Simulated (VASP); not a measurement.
# Li (Im-3m) in VASP: a series of runs, part 2 of 2

VASP 6.6.1.

## 4. Electric field gradients, PBE

This run uses another cell than the first one, of 20.27 Å³/atom.

The input, INCAR:

```
ALGO = Normal ; EDIFF = 1E-8
ENCUT = 520 ; GGA = PE
ISIF = 2 ; ISMEAR = -1
LASPH = True ; LCHARG = False
LEFG = True ; LREAL = False
LWAVE = False ; NBANDS = 8
NELM = 60 ; PREC = Accurate
SIGMA = 0.03
```

The input, KPOINTS:

```
k-points
0
Gamma
  14 14 14
```

The input, POSCAR:

```
Li
1.0
   -1.7177556387      1.7177556387      1.7177556387
    1.7177556387     -1.7177556387      1.7177556387
    1.7177556387      1.7177556387     -1.7177556387
Li
1
Direct
    0.0000000000      0.0000000000      0.0000000000
```

Potentials or basis: VASP PAW PBE potentials, release 64 (Li_sv).

Command:

```console
$ cat potpaw_PBE.64/Li_sv/POTCAR > POTCAR
$ mpirun -np 1 vasp_std > vasp.out
```

OUTCAR:

```text
EDIFF = 1E-8
   ENCUT = 520
   GGA = PE
   ISIF = 2
   ISMEAR = -1
   LASPH = True
   LREAL = False
   NELM = 60
   PREC = Accurate

 ion  position               nearest neighbor table
   1  0.000  0.000  0.000-

  LATTYP: Found a body centered cubic cell.
 ALAT       =     3.4355112774

  Lattice vectors:

 A1 = (  -1.7177556387,   1.7177556387,   1.7177556387)
 A2 = (   1.7177556387,  -1.7177556387,   1.7177556387)
 A3 = (   1.7177556387,   1.7177556387,  -1.7177556387)

Analysis of symmetry for initial positions (statically):
=====================================================================
 Subroutine PRICEL returns:
 Original cell was already a primitive cell.

 Routine SETGRP: Setting up the symmetry group for a
 body centered cubic supercell.

 Subroutine GETGRP returns: Found 48 space group operations
 (whereof 48 operations were pure point group operations)
 out of a pool of 48 trial point group operations.

The static configuration has the point symmetry O_h .

Analysis of symmetry for dynamics (positions and initial velocities):
=====================================================================
 Subroutine PRICEL returns:
 Original cell was already a primitive cell.

 Routine SETGRP: Setting up the symmetry group for a
 body centered cubic supercell.

 Subroutine GETGRP returns: Found 48 space group operations
 (whereof 48 operations were pure point group operations)
 out of a pool of 48 trial point group operations.

The dynamic configuration has the point symmetry O_h .

 Subroutine INISYM returns: Found 48 space group operations
 (whereof 48 operations are pure point group operations),
 and found     1 'primitive' translations

----------------------------------------------------------------------------------------

                                     Primitive cell

  volume of cell :      20.2742

  direct lattice vectors                    reciprocal lattice vectors
    -1.717755639  1.717755639  1.717755639     0.000000000  0.291077490  0.291077490
     1.717755639 -1.717755639  1.717755639     0.291077490  0.000000000  0.291077490
     1.717755639  1.717755639 -1.717755639     0.291077490  0.291077490  0.000000000

  length of vectors
     2.975240041  2.975240041  2.975240041     0.411645734  0.411645734  0.411645734

  position of ions in fractional coordinates (direct lattice)
     0.000000000  0.000000000  0.000000000

  ion indices of the primitive-cell ions
   primitive index   ion index
                 1           1

----------------------------------------------------------------------------------------

 KPOINTS: k-points

Automatic generation of k-mesh.
 Grid dimensions read from file:
 generate k-points for:   14   14   14

 Generating k-lattice:

  Cartesian coordinates                     Fractional coordinates (reciprocal lattice)
     0.000000000  0.020791249  0.020791249     0.071428571  0.000000000  0.000000000
     0.020791249  0.000000000  0.020791249     0.000000000  0.071428571  0.000000000
     0.020791249  0.020791249  0.000000000     0.000000000  0.000000000  0.071428571
[... 56 lines left out ...]
   NELM   =     60;   NELMIN=  2; NELMDL= -5     # of ELM steps
   EDIFF  = 0.1E-07   stopping-criterion for ELM
   LREAL  =      F    real-space projection
   EDIFFG = 0.1E-06   stopping-criterion for IOM
   NSW    =      0    number of steps for IOM
   IBRION =     -1    ionic relax: 0-MD 1-quasi-New 2-CG
   NFREE  =      0    steps in history (QN), initial steepest desc. (CG)
   ISIF   =      2    stress and relaxation
   ISYM   =      2    0-nonsym 1-usesym 2-fastsym
   POTIM  = 0.5000    time-step for ionic-motion
   TEBEG  =    0.0;   TEEND  =   0.0 temperature during run
   PSTRESS=    0.0 pullay stress
   NELECT =       3.0000    total number of electrons
   NUPDOWN=      -1.0000    fix difference up-down
   EMIN   =  10.00;   EMAX   =-10.00  energy-range for DOS
   EFERMI =   0.00;   METHOD = LEGACY
   ISMEAR =    -1;   SIGMA  =   0.03  broadening in eV -4-tet -1-fermi 0-gaus
   EFERMI_NEDOS =   21; number of points for ismear=-14 and -15
   IALGO  =     38    algorithm
   IMIX   =      4    mixing-type and parameters
     AMIX     =   0.40;   BMIX     =  1.00
     AMIX_MAG =   1.60;   BMIX_MAG =  1.00
  volume/ion in A,a.u.               =      20.27       136.82
  Fermi-wavevector in a.u.,A,eV,Ry     =   0.865899  1.636312 10.201389  0.749781
  Thomas-Fermi vector in A             =   1.984209
   LORBIT       =      0    0 simple, 1 ext, 2 COOP (PROOUT), +10 PAW based schemes
   GGA     = PE    functional components
[... 5 lines left out ...]
 non-spin polarized calculation
  energy-cutoff  :      520.00
  volume of cell :       20.27
 maximum number of plane-waves:       560
 NGX is ok and might be reduce to    24
   NGX = 11   NGY = 11   NGZ = 11

 number of electron       3.0000000 magnetization

 Free energy of the ion-electron system (eV)
  ---------------------------------------------------
  ext. energy  EPLUGINS =         0.00000000
  ---------------------------------------------------
  free energy    TOTEN  =        -1.90377829 eV

  energy without entropy =       -1.90152541  energy(sigma->0) =       -1.90265185

 E-fermi :   0.6144     XC(G=0):  -7.0437

 val. band max:        0.6069137459   @ k =   0.2857   0.2143   0.0000
 cond. band min:       0.6376433091   @ k =  -0.3571   0.4286   0.1429
 fundamental gap:      0.0307295632
 Fermi energy:         0.6143818134

 k-point     1 :       0.0000    0.0000    0.0000
  band No.  band energies     occupation
      1     -45.9042      2.00000
      2      -2.9355      2.00000
      3      15.2273      0.00000
      4      15.2273      0.00000
      5      15.2274      0.00000
      6      19.9983      0.00000
      7      19.9983      0.00000
      8      19.9983      0.00000
[... 243 lines left out ...]
 k-point    24 :       0.3571    0.2857    0.0000
  band No.  band energies     occupation
      1     -45.8825      2.00000
      2       2.4029      0.00000
      3       3.4655      0.00000
      4       6.8855      0.00000
      5      11.2406      0.00000
      6      19.0762      0.00000
      7      20.2543      0.00000
      8      20.4345      0.00000

 [... further k-points ...]
[... 5 lines left out ...]
  --------------------------------------------------------------------------------------
  -------------------------------------------------------------------------------------
  Total       -0.0081427     -0.0081427     -0.0081427     -0.0000000     -0.0000000      0.0000000
  in kB       -0.6434818     -0.6434818     -0.6434818     -0.0000000     -0.0000000      0.0000000
  external PRESSURE =      -0.6434818 kB  Pullay stress =       0.0000000 kB

 VOLUME and BASIS-vectors are now :
 -----------------------------------------------------------------------------
  energy-cutoff  :      520.00
  volume of cell :       20.27
      direct lattice vectors                 reciprocal lattice vectors
    -1.717755639  1.717755639  1.717755639     0.000000000  0.291077490  0.291077490
     1.717755639 -1.717755639  1.717755639     0.291077490  0.000000000  0.291077490
     1.717755639  1.717755639 -1.717755639     0.291077490  0.291077490  0.000000000

 POSITION                                       TOTAL-FORCE (eV/Angst)
 -----------------------------------------------------------------------------------
      0.00000      0.00000      0.00000        -0.000000      0.000000      0.000000
 -----------------------------------------------------------------------------------
    total drift:                               -0.000000      0.000000     -0.000000

  FREE ENERGIE OF THE ION-ELECTRON SYSTEM (eV)
  ---------------------------------------------------
  free  energy   TOTEN  =        -1.9037782861 eV

  energy  without entropy=       -1.9015254088  energy(sigma->0) =       -1.90265185

 Electric field gradients (V/A^2)
---------------------------------------------------------------------
 ion       V_xx      V_yy      V_zz      V_xy      V_xz      V_yz
---------------------------------------------------------------------
   1       0.000    -0.000    -0.000     0.006     0.006     0.006
---------------------------------------------------------------------

 Electric field gradients after diagonalization (V/A^2)
 (convention: |V_zz| > |V_xx| > |V_yy|)
----------------------------------------------------------------------
 ion       V_xx      V_yy      V_zz     asymmetry (V_yy - V_xx)/ V_zz
----------------------------------------------------------------------
   1      -0.006    -0.006     0.012       0.000
----------------------------------------------------------------------

           NMR quadrupolar parameters

 Cq : quadrupolar parameter    Cq=e*Q*V_zz/h
 eta: asymmetry parameters     (V_yy - V_xx)/ V_zz
 Q  : nuclear electric quadrupole moment in mb (millibarn)
----------------------------------------------------------------------
 ion       Cq(MHz)       eta       Q (mb)
----------------------------------------------------------------------
   1       0.000       0.000       1.000
----------------------------------------------------------------------
```

stdout:

```text
POSCAR found type information on POSCAR Li
 POSCAR found :  1 types and       1 ions
 scaLAPACK will be used
 LDA part: xc-table for (Slater+PW92), standard interpolation
 POSCAR, INCAR and KPOINTS ok, starting setup
 FFT: planning ... GRIDC
 FFT: planning ... GRID_SOFT
 FFT: planning ... GRID
 WAVECAR not read
 entering main loop
ion   1
```

Run time: 20 s. Hardware: 1 thread of Intel Xeon 8259CL, shared host; peak memory 0.13 GiB.

Results:

```
Free energy                             : -1.9038 eV
Band gap on the k mesh                  : zero (an odd number of electrons rules out a gap without spin polarisation)
Largest electric field gradient by atom : under 0.05 V/Å² on every atom
```

Levels at points of the mesh, in eV from the Fermi level:
| k point | band 1 | band 2 | band 3 | band 4 |
| --- | --- | --- | --- | --- |
| (0.00, 0.00, 0.00) | -46.52 | -3.55 | 14.61 | 14.61 |
| (0.50, 0.00, 0.00) | -46.50 | 0.26 | 3.27 | 10.37 |
| (0.50, 0.50, 0.50) | -46.49 | 5.53 | 5.53 | 5.53 |

Caveat: the cutoff is under 1.25 times the usual one of these potentials, so pressure, stress and relaxed cells hold a basis-set (Pulay) error.

The gap in the log of VASP goes by the Fermi energy; the results here count the filled bands.